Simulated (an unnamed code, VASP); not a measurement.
## In in VASP and in the unnamed code

```
CELL_PARAMETERS angstrom
3.26739 0.00000 0.00000
-1.63370 2.82965 0.00000
0.00000 0.00000 5.39668
ATOMIC_POSITIONS crystal
In 0.66667 0.33333 0.75000
In 0.33333 0.66667 0.25000
```

Alike in both runs: task single point; functional r2SCANh; k mesh 5 × 5 × 3; occupations fermi-dirac, width 0.05 eV; no spin polarisation.

```csv
,VASP,unnamed code
version,VASP 6.6.1,unnamed code
potentials or method,"VASP PAW PBE potentials, release 64 (In_d)",unnamed-code PAW
plane-wave cutoff (eV),440,500
valence electrons in the cell,26,26
```

The unnamed code gave:

| Item | Value |
| --- | --- |
| gap on the k mesh at the Fermi level (eV) | none |
| pressure (GPa) | 2.2 |
| traceless stress, the component that is largest in VASP (GPa) | 0.14 |

Task: Estimate VASP's values.

Result: gap on the k mesh at the Fermi level (eV): none; pressure (GPa): 2.2; traceless stress, the component that is largest in VASP (GPa): 0.12.

VASP's potentials were made for PBE, not for r2SCANh. A gap of «none» marks a metal or a gap that the smearing closes. The functional is the same, so the differences come from potentials, cutoffs and numerics.

The k mesh is coarse, so the values compare programs but aren't converged.

Run times:

- unnamed code: 16 s of wall time on 2 threads of an Intel Xeon at 2.7 GHz, started by `dft run input.yaml --threads 2 --pin off --max-ram 5632MiB --backend cpu --events-out ev --progress --plain --runs-dir out`.

Each run was timed once on a host shared with other jobs, which can slow it. A time includes anything else that the run computed. The unnamed code was a development build.
